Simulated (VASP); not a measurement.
A run of VASP 6.6.1 is set up as follows.

Contents of INCAR:

```
SYSTEM = C
PREC     = Accurate       ! precision mode
ENCUT    = 600            ! plane-wave cutoff, eV
EDIFF    = 1E-8           ! SCF threshold, eV
ISMEAR   = 0              ! smearing method
SIGMA    = 0.01           ! smearing width, eV
LREAL    = .False.        ! projectors in reciprocal space
LASPH    = .True.         ! aspherical terms in the spheres
NELM     = 100            ! most SCF steps
ALGO     = Normal         ! electronic algorithm
ISIF     = 3              ! what is computed and relaxed
LWAVE    = .False.        ! write WAVECAR
LCHARG   = .False.        ! write CHGCAR
GGA      = PS             ! functional
IBRION   = 6              ! ionic algorithm
NFREE    = 2            
POTIM    = 0.015          ! step
NSW      = 1              ! ionic steps
```

Contents of KPOINTS:

```
Automatic mesh
0
Gamma
  10 10 10
  0 0 0
```

Contents of POSCAR:

```
C
1.0
    1.2244920094      0.7069607912      3.1307131118
   -1.2244920094      0.7069607912      3.1307131118
    0.0000000000     -1.4139215825      3.1307131118
C
2
Direct
    0.8334220783      0.8334220783      0.8334220783
    0.1665779217      0.1665779217      0.1665779217
```

Potentials or basis: VASP PAW PBE potentials, release 64 (C).

The run is started by

```bash
$ cat potpaw_PBE.64/C/POTCAR > POTCAR
$ mpirun -np 1 vasp_std > vasp.out
```

Task: Predict the Voigt bulk modulus.

Result: 317 GPa.

Task: Predict the highest phonon frequency at Γ.

Result: 1605 cm⁻¹.

Phonon frequencies in cm⁻¹ (negative: imaginary):
```
              q point          frequencies
(0.000, 0.000, 0.000)  0 0 0 859 1605 1605
```

Pressure term: the pressures along x, y and z are 5.6, 5.6 and 4.7 GPa, from OUTCAR's first "in kB" line. VASP's IBRION = 6 tables leave the pressure out of the nine constants of the upper-left block (C11, C12, …, C33). This is a convention, and it matters only for a stressed cell: the moduli and the test of stability need the slopes of stress against strain, which include it. So each of those nine had the mean of the pressures along its two axes added, and the others, such as C44, are unchanged. For a stress that isn't hydrostatic this is approximate, and the constants may still be off by about 0.94 GPa. That makes C11 1167 GPa in place of 1161, and the Voigt bulk modulus 317 GPa in place of 312.

Caveat: the cell is under stress, which shifts elastic constants; this functional lacks dispersion, which binds layers or chains, so the pressure and a relaxed spacing across them are unreliable; the PAW data sets were made with another functional, which shifts forces and pressure a little.

Cost: a run of the PBEsol elastic-constant calculation behind this (2 atoms in its input) took 5.7 min on one MPI rank of Intel Xeon 6975P-C (Granite Rapids). The host was shared with other jobs, which can slow a run.
